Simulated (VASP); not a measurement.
Write the native input for VASP 6.6.1 that does the following.

```yaml
Task: single point
Functional: r2SCAN
Potentials_or_basis: VASP PAW PBE potentials, release 64 (Ce, O)
Cutoff: 520 eV
k_mesh: 11 × 11 × 11
Occupations: fermi-dirac, width 0.1 eV
Spin: no spin polarisation
Dipole_correction: no
Further_INCAR_settings: ALGO = Normal; EDIFF = 1e-06; NBANDS = 19
```

CeO2 (fluorite type):

```
CELL_PARAMETERS angstrom
0.00000 2.76823 2.76823
2.76823 0.00000 2.76823
2.76823 2.76823 0.00000
ATOMIC_POSITIONS crystal
Ce 0.00000 0.00000 0.00000
O 0.25000 0.25000 0.25000
O 0.75000 0.75000 0.75000
```

These files were run (other wordings do the same):

POSCAR

```
CeO2
1.0
    0.0000000000      2.7682289591      2.7682289591
    2.7682289591      0.0000000000      2.7682289591
    2.7682289591      2.7682289591      0.0000000000
Ce O
1 2
Direct
    0.0000000000      0.0000000000      0.0000000000
    0.2500000000      0.2500000000      0.2500000000
    0.7500000000      0.7500000000      0.7500000000
```

INCAR.step1

```
SYSTEM = CeO2
PREC = Accurate
ENCUT = 520
ISMEAR = -1
SIGMA = 0.1
LREAL = .False.
LASPH = .True.
NELM = 60
NBANDS = 19
GGA = PE
ALGO = Normal
EDIFF = 1E-4
LWAVE = .True.
LCHARG = .False.
```

INCAR.step2

```
SYSTEM = CeO2
PREC = Accurate
ENCUT = 520
EDIFF = 1E-6
ISMEAR = -1
SIGMA = 0.1
LREAL = .False.
LASPH = .True.
NELM = 60
ALGO = Normal
ISIF = 2
LWAVE = .False.
LCHARG = .False.
METAGGA = R2SCAN
LMIXTAU = .True.
NBANDS = 19
ISTART = 1
```

KPOINTS

```
Automatic mesh
0
Gamma
  11 11 11
  0 0 0
```

Potentials or basis: VASP PAW PBE potentials, release 64 (Ce, O).

Launch:

```sh
$ cat potpaw_PBE.64/Ce/POTCAR potpaw_PBE.64/O/POTCAR > POTCAR
$ cp INCAR.step1 INCAR
$ mpirun -np 1 vasp_std > vasp.out
$ cp INCAR.step2 INCAR
$ mpirun -np 1 vasp_std > vasp.out
```

It gave:

```json
{
 "Pressure": "-9.4 GPa",
 "Band gap on the k mesh": "1.99 eV (least direct gap 2.07 eV)"
}
```

Caveat: the cell stands under tension; the PAW data sets were made with another functional, which shifts forces and pressure a little; spin-orbit coupling is left out, which moves the levels of the heavy elements; an odd mesh through Γ misses points on the zone boundary, where band edges can lie.

Wall time 2.2 min on 1 thread of Intel(R) Xeon(R) 6975P-C (Granite Rapids), with other jobs on the host, peak memory 0.2 GiB.
